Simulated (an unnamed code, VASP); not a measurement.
## One calculation of Te2Mo, two programs

The input INCAR:

```
SYSTEM = Te2Mo
  PREC = Accurate
  ENCUT = 520
  EDIFF = 1E-7
  ISMEAR = 0
  SIGMA = 0.05
  LREAL = .FALSE.
  LASPH = .TRUE.
  NELM = 100
  ALGO = Normal
  ISIF = 2
  LWAVE = .FALSE.
  LCHARG = .TRUE.
  GGA = PE
  LELF = .TRUE.
  LVHAR = .TRUE.
  NBANDS = 20
```

KPOINTS

```
Automatic mesh
0
G
  12 12 2
  0 0 0
```

The input POSCAR:

```
Te2Mo
1.0
    3.4918344894      0.0000000000      0.0000000000
   -1.7459172447      3.0240173736      0.0000000000
    0.0000000000      0.0000000000     15.2523330498
Te Mo
2 1
Direct
    0.3333333333      0.6666666667      0.8967969900
    0.3333333333      0.6666666667      0.1032030100
    0.0000000000      0.0000000000      0.0000000000
```

Input for the unnamed code:

```yaml
crystal:
  lattice:
    - [3.4918344894, 0.0, 0.0]
    - [-1.7459172447, 3.0240173736, 0.0]
    - [0.0, 0.0, 15.2523330498]
  atoms:
    - { symbol: Te, position: [0.3333333333, 0.6666666667, 0.89679699] }
    - { symbol: Te, position: [0.3333333333, 0.6666666667, 0.10320301] }
    - { symbol: Mo, position: [0.0, 0.0, 0.0] }
basis:
  ecutwfc: 420
kpoints:
  mp_grid: { grid: [12, 12, 2] }
hamiltonian:
  xc: pbe
  pseudopotentials: { kind: paw, paw: { folder: soft_1 } }
scf:
  occupations: { method: gaussian, width: 0.05 }
output:
  forces: true
  stress: true
  eigenvalues: true
```

Alike in both runs: task single point; functional PBE; k mesh 12 × 12 × 2; occupations gaussian, width 0.05 eV; no spin polarisation.

|  | VASP | unnamed code |
| --- | --- | --- |
| version | VASP 6.6.1 | unnamed code |
| potentials or method | VASP PAW PBE potentials, release 64 (Te, Mo_sv) | scalar-relativistic, plane waves, PAW |
| plane-wave cutoff (eV) | 520 | 420 |
| valence electrons in the cell | 26 | 46 |

VASP gave:

| Item | Value |
| --- | --- |
| gap on the k mesh at the Fermi level (eV) | 0.51 |
| least direct gap on the mesh (eV) | 0.84 |
| rms of the force components (eV/Å) | 2.333 |

Task: Estimate the unnamed code's values.

Result: gap on the k mesh at the Fermi level (eV): 0.53; least direct gap on the mesh (eV): 0.85; rms of the force components (eV/Å): 2.312.

Atom by atom the forces differ by 0.021 eV/Å (rms over components). VASP's potentials hold 26 valence electrons a cell and the unnamed code's 46, so a difference there can come from the potentials and not from the codes.

Spin-orbit coupling is off throughout.

How long it took:

|  | unnamed code | VASP |
| --- | --- | --- |
| wall time | 30 s | not given |
| run on | 1 thread | 1 core |
| processor | Arm Neoverse N1 | AMD EPYC 9R45 (Zen 5) |
| launch command | `dft run input.yaml --threads 1 --pin off --max-ram 2048MiB --backend cpu --events-out ev --progress --plain --runs-dir out` | `mpirun -np 1 vasp_std > vasp.out` |

Each run was timed once on a shared host, so it is rough. A run may also have computed things that aren't shown. The unnamed code was a development build. These times show the scale of the cost.
